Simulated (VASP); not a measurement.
Set up this calculation in VASP 6.6.1, as the native input.

| Property | Result |
| --- | --- |
| Task | single point |
| Functional | PBE |
| Dispersion | D3(BJ) |
| Potentials or basis | VASP PAW PBE potentials, release 64 (Ge_d) |
| Cutoff | 410 eV |
| k mesh | 12 × 12 × 1 |
| Occupations | gaussian, width 0.03 eV |
| Spin | no spin polarisation |
| Dipole correction | yes |
| Further INCAR settings | ALGO = Normal; EDIFF = 1e-06; NBANDS = 21; NELMDL = -8 |

The structure of Ge lies in POSCAR:

```
Ge
1.0
    4.0211922311      0.0000000000      0.0000000000
   -2.0105961155      3.4824546256      0.0000000000
    0.0000000000      0.0000000000     25.1599999975
Ge
2
Direct
    0.3333333333      0.6666666667      0.2781234876
    0.6666666667      0.3333333333      0.3053423312
```

One way to write it, as run:

INCAR

```
SYSTEM = Ge
PREC     = Accurate       ! precision mode
ENCUT    = 410            ! plane-wave cutoff, eV
EDIFF    = 1E-6           ! SCF threshold, eV
ISMEAR   = 0              ! smearing method
SIGMA    = 0.03           ! smearing width, eV
LREAL    = .False.        ! projectors in reciprocal space
LASPH    = .True.         ! aspherical terms in the spheres
NELM     = 120            ! most SCF steps
ALGO     = Normal         ! electronic algorithm
ISIF     = 2              ! what is computed and relaxed
LWAVE    = .False.        ! write WAVECAR
LCHARG   = .False.        ! write CHGCAR
LDIPOL   = .True.       
IDIPOL   = 3            
DIPOL    = 0.5 0.5 0.292
GGA      = PE             ! functional
IVDW     = 12             ! dispersion correction
NBANDS   = 21             ! bands
GGA_COMPAT= .False.      
NELMDL   = -8
```

KPOINTS

```
regular mesh
0
Gamma
  12 12 1
  0 0 0
```

Potentials or basis: VASP PAW PBE potentials, release 64 (Ge_d).

Launch:

```console
$ cat potpaw_PBE.64/Ge_d/POTCAR > POTCAR
$ mpirun -np 1 vasp_std > vasp.out
```

Results of the run:

| Item | Value |
| --- | --- |
| Largest force | 0.003 eV/Å |
| Band gap on the k mesh | zero (filled and empty bands touch) |
| Dispersion energy per atom | -0.154 eV |

It took 4.9 min on 1 thread of Intel Xeon 8481C (shared host), peak memory 0.38 GiB.
